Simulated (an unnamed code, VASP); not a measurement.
PdSeO: VASP beside the unnamed code

Contents of POSCAR:

```
PdSeO
1.0
    3.2777280896      0.0000000000      0.0000000000
   -1.6388640448      2.8385957923      0.0000000000
    0.0000000000      0.0000000000     29.3526821848
Pd O Se
1 1 1
Direct
    0.0000000000      0.0000000000      0.3119803488
    0.3333333333      0.6666666667      0.3456208903
    0.6666666667      0.3333333333      0.2622465565
```

Contents of INCAR.step1:

```
PREC = Accurate
ENCUT = 520
EDIFF = 1E-5
ISMEAR = 0
SIGMA = 0.01
LREAL = F
LASPH = T
NELM = 100
ALGO = Normal
ISIF = 2
LWAVE = T
LCHARG = F
LDIPOL = T
IDIPOL = 3
DIPOL = 0.5 0.5 0.307
GGA = PE
NBANDS = 18
```

Contents of INCAR.step2:

```
PREC = Accurate
ENCUT = 520
EDIFF = 1E-6
ISMEAR = 0
SIGMA = 0.01
LREAL = F
LASPH = T
NELM = 100
ALGO = Normal
ISIF = 2
LWAVE = F
LCHARG = F
LDIPOL = T
IDIPOL = 3
DIPOL = 0.5 0.5 0.307
GGA = PE
LHFCALC = T
HFSCREEN = 0.2079
PRECFOCK = Normal
ISTART = 1
NBANDS = 18
```

The input KPOINTS:

```
regular mesh
0
Gamma
  6 6 1
```

Input for the unnamed code:

```yaml
crystal:
  lattice:
    - [3.2777280896, 0.0, 0.0]
    - [-1.6388640448, 2.8385957923, 0.0]
    - [0.0, 0.0, 29.3526821848]
  atoms:
    - { symbol: Pd, position: [0.0, 0.0, 0.3119803488] }
    - { symbol: O, position: [0.3333333333, 0.6666666667, 0.3456208903] }
    - { symbol: Se, position: [0.6666666667, 0.3333333333, 0.2622465565] }
  periodic: [true, true, false]
kpoints:
  mp_grid: { grid: [6, 6, 1] }
  band_path:
    path:
      - [0.0, 0.0, 0.0]
      - [0.5, 0.0, 0.0]
      - [0.3333333333, 0.3333333333, 0.0]
      - [-0.125, 0.25, 0.0]
    npoints: 1
hamiltonian:
  xc: hse06
scf:
  occupations: { method: fixed }
  n_extra_bands: 4
output:
  forces: true
  stress: true
  eigenvalues: true
```

Change from the starting cell: hydrostatic strain -3.0%.

Alike in both runs: task single point; functional HSE06; k mesh 6 × 6 × 1; no spin polarisation.

```csv
,VASP,unnamed code
version,VASP 6.6.1,unnamed code
potentials or method,"VASP PAW PBE potentials, release 64 (Pd, O, Se)","plane waves, PAW"
plane-wave cutoff (eV),520,420
occupations,"gaussian, width 0.01 eV",fixed
valence electrons in the cell,22,40
```

The unnamed code gave:

```
gap on the k mesh at the Fermi level (eV) : 1.15
rms of the force components (eV/Å)        : 0.183
```

**Question.** What did VASP give for the same quantities?

**Answer.** gap on the k mesh at the Fermi level (eV): 1.14; rms of the force components (eV/Å): 0.172.

Atom by atom the forces differ by 0.012 eV/Å (rms over components). VASP's potentials hold 22 valence electrons a cell and the unnamed code's 40, so a difference there can come from the potentials and not from the codes. The unnamed code's warnings: stress exchange threshold loose, stress scf threshold loose.

Cost of the runs:

- unnamed code: 158 s of wall time on 4 threads of an Arm Neoverse N1, started by `dft run input.yaml --threads 4 --pin off --max-ram 5529MiB --backend cpu --events-out ev --progress --plain --runs-dir out`.

Each time is that of a single run on a host shared with other jobs, which can slow it. A run may also have computed things that aren't shown. The unnamed code was a development build.
